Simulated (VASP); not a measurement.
Al2BiSb, 4 atoms in the cell. It takes space group Pmm2 (No. 25, orthorhombic). Conventional cell: a = 4.435 Å, b = 4.488 Å, c = 6.261 Å, α = 90.00°, β = 90.00°, γ = 90.00°. Sb (site symmetry mm2) has 4 Al at 2.70 to 2.71 Å within 3.6 Å. Within 3.6 Å of Al (site symmetry mm2) lie 2 Sb at 2.70 Å and 2 Bi at 2.75 Å. Al (site symmetry mm2) has 2 Sb at 2.71 Å and 2 Bi at 2.74 Å within 3.6 Å. Within 3.6 Å of Bi (site symmetry mm2) lie 4 Al at 2.74 to 2.75 Å.  This cell differs from its parent crystal: uniaxial x strain +1.2%.

```yaml
Program: VASP 6.6.1
Task: single point
Functional: PBE
Potentials_or_basis: VASP PAW PBE potentials, release 64 (Sb, Al, Bi_d)
Cutoff: 520 eV
k_mesh: 6 × 6 × 4
Occupations: fermi-dirac, width 0.02 eV
Spin: no spin polarisation
Dipole_correction: no
Further_INCAR_settings: ALGO = Normal; EDIFF = 1e-06; NBANDS = 21
```

Potentials or basis: VASP PAW PBE potentials, release 64 (Sb, Al, Bi_d).

The run is started by

```bash
$ cat potpaw_PBE.64/Sb/POTCAR potpaw_PBE.64/Al/POTCAR potpaw_PBE.64/Bi_d/POTCAR > POTCAR
$ mpirun -np 1 vasp_std > vasp.out
```

Hardware: 1 thread of AMD EPYC 9R45 96-Core Processor (Zen 5), on a shared host.

Q: Estimate the wall time of this run.

A: Run time: 63 s on 1 thread of AMD EPYC 9R45 96-Core Processor (Zen 5) (shared host), peak memory 0.29 GiB. Counts: scf iterations 14, k points 48.
